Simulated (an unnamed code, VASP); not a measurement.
# One calculation of K, two programs

INCAR

```
SYSTEM = K
  ALGO = Normal
  EDIFF = 1E-6
  ENCUT = 500
  GGA = PE
  GGA_COMPAT = .False.
  ISIF = 2
  ISMEAR = 0
  LASPH = .True.
  LCHARG = .False.
  LREAL = .False.
  LWAVE = .False.
  NBANDS = 10
  NELM = 120
  PREC = Accurate
  SIGMA = 0.13605693122994
```

The input KPOINTS:

```
k-points
0
Gamma
  6 6 6
  0 0 0
```

File POSCAR:

```
K
1.0
   -2.6180000000      2.6180000000      2.6180000000
    2.6180000000     -2.6180000000      2.6180000000
    2.6180000000      2.6180000000     -2.6180000000
K
1
Direct
    0.0000000000      0.0000000000      0.0000000000
```

Input for the unnamed code:

```yaml
crystal:
  lattice:
    - [-2.618, 2.618, 2.618]
    - [2.618, -2.618, 2.618]
    - [2.618, 2.618, -2.618]
  atoms:
    - { symbol: K, position: [0.0, 0.0, 0.0] }
basis:
  ecutwfc: 420
kpoints:
  mp_grid: { grid: [6, 6, 6] }
hamiltonian:
  xc: pbe
scf:
  occupations: { method: gaussian, width: "0.01 Ry" }
output:
  forces: true
  stress: true
  eigenvalues: true
```

Alike in both runs: task single point; functional PBE; k mesh 6 × 6 × 6; no spin polarisation.

```csv
,VASP,unnamed code
version,VASP 6.6.1,unnamed code
potentials or method,"VASP PAW PBE potentials, release 64 (K_sv)","scalar-relativistic, plane waves, PAW"
plane-wave cutoff (eV),500,420
occupations,"gaussian, width 0.136057 eV",gaussian
valence electrons in the cell,9,9
```

|  | VASP | unnamed code | unnamed code less VASP |
| --- | --- | --- | --- |
| gap on the k mesh at the Fermi level (eV) | none | none | - |
| pressure (GPa) | 0.1 | 0.1 | +0.01 |

A gap of «none» marks a metal or a gap that the smearing closes.

Run times:

|  | unnamed code | VASP |
| --- | --- | --- |
| wall time | 2.2 s | not given |
| run on | 1 thread | 1 core |
| processor | not recorded | AMD EPYC 7R13 (Zen 3) |
| launch command | `dft run input.yaml --threads 1 --pin off --max-ram 1331MiB --backend cpu --events-out ev --progress --plain --runs-dir out` | `mpirun -np 1 vasp_std > vasp.out` |

Each time is that of a single run on a shared host, so it is rough. A time includes anything else that the run computed. The unnamed code was a development build.
